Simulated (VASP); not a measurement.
# ScSi3 (Pmm2) in VASP: single point with PBE

Aim: the single point of ScSi3 with PBE.

All numbers are computed with VASP 6.6.1; they aren't measurements. Logs are shortened: lines on timing, memory, paths and dates and some standing lists are left out, and cuts for length are marked.

**1. The cell of the first run**

It takes space group Pmm2 (No. 25, orthorhombic). Conventional cell: a = 3.966 Å, b = 3.966 Å, c = 3.966 Å, α = 90.00°, β = 90.00°, γ = 90.00°. Sc (site symmetry mm2) has 12 Si at 2.67 to 2.95 Å within 3.5 Å. Within 3.5 Å of Si (site symmetry mm2) lie 8 Si at 2.67 to 2.95 Å and 4 Sc at 2.80 Å. Si (site symmetry mm2) has 4 Sc at 2.80 Å and 8 Si at 2.80 to 2.81 Å within 3.7 Å. Si (site symmetry mm2) has 4 Sc at 2.67 to 2.95 Å and 8 Si at 2.67 to 2.95 Å within 3.5 Å.

**2. Single point, PBE (atom 4 (Si) moved 0.2 Å along x)**

The input, INCAR:

```
ALGO     = Normal         # electronic algorithm
EDIFF    = 1E-7           # SCF threshold, eV
ENCUT    = 520            # plane-wave cutoff, eV
GGA      = PE             # functional
ISIF     = 2              # what is computed and relaxed
ISMEAR   = 0              # smearing method
LASPH    = T              # aspherical terms in the spheres
LCHARG   = F              # write CHGCAR
LREAL    = F              # projectors in reciprocal space
LWAVE    = F              # write WAVECAR
NBANDS   = 20             # bands
NELM     = 60             # most SCF steps
PREC     = Accurate       # precision mode
SIGMA    = 0.05           # smearing width, eV
```

The input, KPOINTS:

```
k-points
0
Gamma
  8 8 8
```

The input, POSCAR:

```
ScSi3
1.0
    3.9655533451      0.0000000000      0.0000000000
    0.0000000000      3.9655533451      0.0000000000
    0.0000000000      0.0000000000      3.9655533451
Sc Si
1 3
Direct
    0.0000000000      0.0000000000      0.0000000000
    0.0000000000      0.5000000000      0.5000000000
    0.5000000000      0.5000000000      0.0000000000
    0.5504343234      0.0000000000      0.5000000000
```

Potentials or basis: VASP PAW PBE potentials, release 64 (Sc_sv, Si).

Run with:

```
$ cat potpaw_PBE.64/Sc_sv/POTCAR potpaw_PBE.64/Si/POTCAR > POTCAR
$ mpirun -np 1 vasp_std > vasp.out
```

OUTCAR:

```text
EDIFF = 1E-7
   ENCUT = 520
   GGA = PE
   ISIF = 2
   ISMEAR = 0
   LASPH = T
   LREAL = F
   NELM = 60
   PREC = Accurate

 ion  position               nearest neighbor table
   1  0.000  0.000  0.000-   4 2.67   4 2.67   2 2.80   2 2.80   3 2.80   2 2.80   3 2.80   2 2.80
                             3 2.80   3 2.80   4 2.95   4 2.95
   2  0.000  0.500  0.500-   4 2.67   4 2.67   1 2.80   1 2.80   3 2.80   1 2.80   3 2.80   1 2.80
                             3 2.80   3 2.80   4 2.95   4 2.95
   3  0.500  0.500  0.000-   1 2.80   2 2.80   2 2.80   1 2.80   1 2.80   2 2.80   2 2.80   1 2.80
                             4 2.81   4 2.81   4 2.81   4 2.81
   4  0.550  0.000  0.500-   1 2.67   2 2.67   1 2.67   2 2.67   3 2.81   3 2.81   3 2.81   3 2.81
                             1 2.95   2 2.95   1 2.95   2 2.95

  LATTYP: Found a simple cubic cell.
 ALAT       =     3.9655533451

  Lattice vectors:

 A1 = (   3.9655533451,   0.0000000000,   0.0000000000)
 A2 = (   0.0000000000,   3.9655533451,   0.0000000000)
 A3 = (   0.0000000000,   0.0000000000,   3.9655533451)

Analysis of symmetry for initial positions (statically):
=====================================================================
 Subroutine PRICEL returns:
 Original cell was already a primitive cell.

 Routine SETGRP: Setting up the symmetry group for a
 simple cubic supercell.

 Subroutine GETGRP returns: Found  4 space group operations
 (whereof  4 operations were pure point group operations)
 out of a pool of 48 trial point group operations.

The static configuration has the point symmetry C_2v.

Analysis of symmetry for dynamics (positions and initial velocities):
=====================================================================
 Subroutine PRICEL returns:
 Original cell was already a primitive cell.

 Routine SETGRP: Setting up the symmetry group for a
 simple cubic supercell.

 Subroutine GETGRP returns: Found  4 space group operations
 (whereof  4 operations were pure point group operations)
 out of a pool of 48 trial point group operations.

The dynamic configuration has the point symmetry C_2v.

 Subroutine INISYM returns: Found  4 space group operations
 (whereof  4 operations are pure point group operations),
 and found     1 'primitive' translations

----------------------------------------------------------------------------------------

                                     Primitive cell

  volume of cell :      62.3608

  direct lattice vectors                    reciprocal lattice vectors
     3.965553345  0.000000000  0.000000000     0.252171617  0.000000000  0.000000000
     0.000000000  3.965553345  0.000000000     0.000000000  0.252171617  0.000000000
     0.000000000  0.000000000  3.965553345     0.000000000  0.000000000  0.252171617

  length of vectors
     3.965553345  3.965553345  3.965553345     0.252171617  0.252171617  0.252171617

  position of ions in fractional coordinates (direct lattice)
     0.000000000  0.000000000  0.000000000
     0.000000000  0.500000000  0.500000000
     0.500000000  0.500000000  0.000000000
     0.550434323  0.000000000  0.500000000

  ion indices of the primitive-cell ions
   primitive index   ion index
                 1           1
                 2           2
                 3           3
                 4           4

----------------------------------------------------------------------------------------

 KPOINTS: k-points

Automatic generation of k-mesh.
 Grid dimensions read from file:
 generate k-points for:    8    8    8

 Generating k-lattice:

  Cartesian coordinates                     Fractional coordinates (reciprocal lattice)
     0.031521452  0.000000000  0.000000000     0.125000000  0.000000000  0.000000000
     0.000000000  0.031521452  0.000000000     0.000000000  0.125000000  0.000000000
     0.000000000  0.000000000  0.031521452     0.000000000  0.000000000  0.125000000

  Length of vectors
     0.031521452  0.031521452  0.031521452

  Shift w.r.t. Gamma in fractional coordinates (k-lattice)
     0.000000000  0.000000000  0.000000000

 Subroutine IBZKPT returns following result:
 ===========================================

 Found    125 irreducible k-points:

 Following reciprocal coordinates:
            Coordinates               Weight
  0.000000  0.000000  0.000000      1.000000
  0.125000  0.000000  0.000000      2.000000
  0.000000  0.125000  0.000000      2.000000
  0.000000  0.000000  0.125000      2.000000
  0.250000  0.000000  0.000000      2.000000
  0.000000  0.250000  0.000000      2.000000
[... 16 lines left out ...]
  0.375000  0.125000  0.000000      4.000000
  0.000000  0.375000  0.125000      4.000000
 [... further k-points ...]
   k-points           NKPTS =    125   k-points in BZ     NKDIM =    125   number of bands    NBANDS=     20
   number of dos      NEDOS =    301   number of ions     NIONS =      4
   total plane-waves  NPLWV =  27000
   dimension x,y,z NGX =    30 NGY =   30 NGZ =   30
   dimension x,y,z NGXF=    60 NGYF=   60 NGZF=   60
   ions per type =               1   3
   NGX,Y,Z   is equivalent  to a cutoff of  12.58, 12.58, 12.58 a.u.
   NGXF,Y,Z  is equivalent  to a cutoff of  25.15, 25.15, 25.15 a.u.
 SYSTEM =  unknown system
   PREC   = accura    normal or accurate (medium, high low for compatibility)
   ISTART =      0    job   : 0-new  1-cont  2-samecut
   ICHARG =      2    charge: 1-file 2-atom 10-const
   ISPIN  =      1    spin polarized calculation?
   LNONCOLLINEAR =      F non collinear calculations
   LSORBIT =      F    spin-orbit coupling
   LASPH  =      T    aspherical Exc in radial PAW
   ENCUT  =  520.0 eV  38.22 Ry    6.18 a.u.   7.37  7.37  7.37*2*pi/ulx,y,z
   NELM   =     60;   NELMIN=  2; NELMDL= -5     # of ELM steps
   EDIFF  = 0.1E-06   stopping-criterion for ELM
   LREAL  =      F    real-space projection
   EDIFFG = 0.1E-05   stopping-criterion for IOM
   NSW    =      0    number of steps for IOM
   IBRION =     -1    ionic relax: 0-MD 1-quasi-New 2-CG
   NFREE  =      0    steps in history (QN), initial steepest desc. (CG)
   ISIF   =      2    stress and relaxation
   ISYM   =      2    0-nonsym 1-usesym 2-fastsym
   POTIM  = 0.5000    time-step for ionic-motion
   TEBEG  =    0.0;   TEEND  =   0.0 temperature during run
   PSTRESS=    0.0 pullay stress
   NELECT =      23.0000    total number of electrons
   NUPDOWN=      -1.0000    fix difference up-down
   EMIN   =  10.00;   EMAX   =-10.00  energy-range for DOS
   EFERMI =   0.00;   METHOD = LEGACY
   ISMEAR =     0;   SIGMA  =   0.05  broadening in eV -4-tet -1-fermi 0-gaus
   EFERMI_NEDOS =   21; number of points for ismear=-14 and -15
   IALGO  =     38    algorithm
   IMIX   =      4    mixing-type and parameters
     AMIX     =   0.40;   BMIX     =  1.00
     AMIX_MAG =   1.60;   BMIX_MAG =  1.00
  volume/ion in A,a.u.               =      15.59       105.21
  Fermi-wavevector in a.u.,A,eV,Ry     =   1.174033  2.218601 18.753638  1.378354
  Thomas-Fermi vector in A             =   2.310437
   LORBIT       =      0    0 simple, 1 ext, 2 COOP (PROOUT), +10 PAW based schemes
   GGA     = PE    functional components
   LHFCALC =     F    Hartree Fock is set to
   AEXX    =    0.0000 exact exchange contribution
   IVDW    =     0    specifies the selected vdW correction
   LEPSILON=     F    determine dielectric tensor
   LRPA    =     F    only Hartree local field effects (RPA)
 non-spin polarized calculation
 Gauss-broadening in eV      SIGMA  =   0.05
  energy-cutoff  :      520.00
  volume of cell :       62.36
 maximum number of plane-waves:      1743
 NGX is ok and might be reduce to    30
   NGX = 15   NGY = 15   NGZ = 15

 number of electron      23.0000005 magnetization

 Free energy of the ion-electron system (eV)
  ---------------------------------------------------
  ext. energy  EPLUGINS =         0.00000000
  ---------------------------------------------------
  free energy    TOTEN  =       -23.21252556 eV

  energy without entropy =      -23.21086176  energy(sigma->0) =      -23.21169366

 E-fermi :   8.8406     XC(G=0): -11.1256

 val. band max:        8.8382976263   @ k =   0.0000   0.2500   0.0000
 cond. band min:       8.8484668296   @ k =   0.5000   0.0000   0.0000
 fundamental gap:      0.0101692033
 Fermi energy:         8.8406014017

 k-point     1 :       0.0000    0.0000    0.0000
  band No.  band energies     occupation
      1     -40.5210      2.00000
      2     -19.2314      2.00000
      3     -19.2275      2.00000
      4     -19.2273      2.00000
      5      -4.0424      2.00000
      6       3.4551      2.00000
[... 12 lines left out ...]
     19      11.9297      0.00000
     20      15.1479      0.00000

 k-point     2 :       0.1250    0.0000    0.0000
  band No.  band energies     occupation
      1     -40.5207      2.00000
      2     -19.2346      2.00000
      3     -19.2307      2.00000
      4     -19.2268      2.00000
      5      -3.8957      2.00000
      6       2.5276      2.00000
[... 12 lines left out ...]
     19      13.1080      0.00000
     20      14.2360      0.00000

 k-point     3 :       0.0000    0.1250    0.0000
  band No.  band energies     occupation
      1     -40.5207      2.00000
      2     -19.2349      2.00000
      3     -19.2307      2.00000
      4     -19.2266      2.00000
      5      -3.8945      2.00000
      6       2.5578      2.00000
[... 12 lines left out ...]
     19      13.0216      0.00000
     20      14.2033      0.00000

 k-point     4 :       0.0000    0.0000    0.1250
  band No.  band energies     occupation
      1     -40.5207      2.00000
      2     -19.2391      2.00000
      3     -19.2268      2.00000
      4     -19.2265      2.00000
      5      -3.8948      2.00000
      6       2.5107      2.00000
[... 429 lines left out ...]
 k-point    23 :       0.3750    0.1250    0.0000
  band No.  band energies     occupation
      1     -40.5189      2.00000
      2     -19.2692      2.00000
      3     -19.2305      2.00000
      4     -19.2268      2.00000
      5      -2.6689      2.00000
      6      -0.1390      2.00000
[... 12 lines left out ...]
     19      13.9958      0.00000
     20      14.3061      0.00000

 k-point    24 :       0.0000    0.3750    0.1250
  band No.  band energies     occupation
      1     -40.5189      2.00000
      2     -19.2698      2.00000
      3     -19.2347      2.00000
      4     -19.2225      2.00000
      5      -2.6535      2.00000
      6      -0.1559      2.00000
[... 12 lines left out ...]
     19      14.0574      0.00000
     20      14.2572      0.00000

 [... further k-points ...]
[... 5 lines left out ...]
  --------------------------------------------------------------------------------------
  -------------------------------------------------------------------------------------
  Total        0.3458345      0.3010205      0.6791142      0.0000000      0.0000000      0.0000000
  in kB        8.8852065      7.7338406     17.4478532      0.0000000      0.0000000      0.0000000
  external PRESSURE =      11.3556334 kB  Pullay stress =       0.0000000 kB

 VOLUME and BASIS-vectors are now :
 -----------------------------------------------------------------------------
  energy-cutoff  :      520.00
  volume of cell :       62.36
      direct lattice vectors                 reciprocal lattice vectors
     3.965553345  0.000000000  0.000000000     0.252171617  0.000000000  0.000000000
     0.000000000  3.965553345  0.000000000     0.000000000  0.252171617  0.000000000
     0.000000000  0.000000000  3.965553345     0.000000000  0.000000000  0.252171617

 POSITION                                       TOTAL-FORCE (eV/Angst)
 -----------------------------------------------------------------------------------
      0.00000      0.00000      0.00000         0.938054      0.000000      0.000000
      0.00000      1.98278      1.98278         0.186384      0.000000      0.000000
      1.98278      1.98278      0.00000         0.086488      0.000000      0.000000
      2.18278      0.00000      1.98278        -1.210926      0.000000      0.000000
 -----------------------------------------------------------------------------------
    total drift:                               -0.000048     -0.000000     -0.000000

  FREE ENERGIE OF THE ION-ELECTRON SYSTEM (eV)
  ---------------------------------------------------
  free  energy   TOTEN  =       -23.2125255560 eV

  energy  without entropy=      -23.2108617550  energy(sigma->0) =      -23.21169366
```

It used 270 s of CPU time on 1 thread of AMD EPYC 7R13 Processor (Zen 3) (shared host).

What came out:

```yaml
Free_energy: -23.2125 eV
Pressure: 1.1 GPa
Largest_force: 1.211 eV/Å
```

Forces in eV/Å, atoms in the order of the input:
```
Sc   0.938  0.000  0.000
Si   0.186  0.000  0.000
Si   0.086  0.000  0.000
Si  -1.211  0.000  0.000
```

Caveat: the cell differs from its parent crystal (atom 4 (Si) moved 0.2 Å along x); forces of over 1 eV/Å act on the atoms, so gaps and moduli don't describe the material at rest.
